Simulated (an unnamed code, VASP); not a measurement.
## Two plane-wave programs on Hf

```
Hf
1.0
     0.00000    3.23487    3.23487
     3.23487    0.00000    3.23487
     3.23487    3.23487    0.00000
Hf
2
Cartesian
  0.8087 0.8087 0.8087
  5.6610 5.6610 5.6610
```

Alike in both runs: functional r2SCAN; k mesh 9 × 9 × 9; occupations fermi-dirac, width 0.1 eV; no spin polarisation.

The unnamed code relaxed the structure, and its values are those at the end. VASP's run is a single point on that final structure, the one shown.

```csv
,VASP,unnamed code
version,VASP 6.6.1,unnamed code
potentials or method,"VASP PAW PBE potentials, release 64 (Hf_pv)","plane waves (500 eV) with PAW, scalar-relativistic"
plane-wave cutoff (eV),520,500
valence electrons in the cell,20,52
```

VASP gave:

```
pressure (GPa) : -0.1
```

Q: What did the unnamed code give for the same quantities?

A: Pressure (GPa): 0.0.

VASP's potentials were made for PBE, not for r2SCAN. With one functional, cell and mesh, what is left measures potentials, basis and numerics. VASP's potentials hold 20 valence electrons a cell and the unnamed code's 52, so a difference there can come from the potentials and not from the codes.

Neither program's run includes spin-orbit coupling.

Cost of the runs:

|  | unnamed code | VASP |
| --- | --- | --- |
| wall time | 58 s | not given |
| run on | 1 thread | 1 core |
| processor | Intel Xeon Platinum 8259CL (Skylake/Cascade Lake) | Intel Xeon 6975P-C (Granite Rapids) |
| launch command | `dft run input.yaml --threads 1 --pin off --max-ram 3584MiB --backend cpu --events-out ev --progress --plain --runs-dir out` | `mpirun -np 1 vasp_std > vasp.out` |

Each run was timed once on a host shared with other jobs, which can slow it. The unnamed code's time covers its whole relaxation, of 5 steps. The unnamed code was a development build.
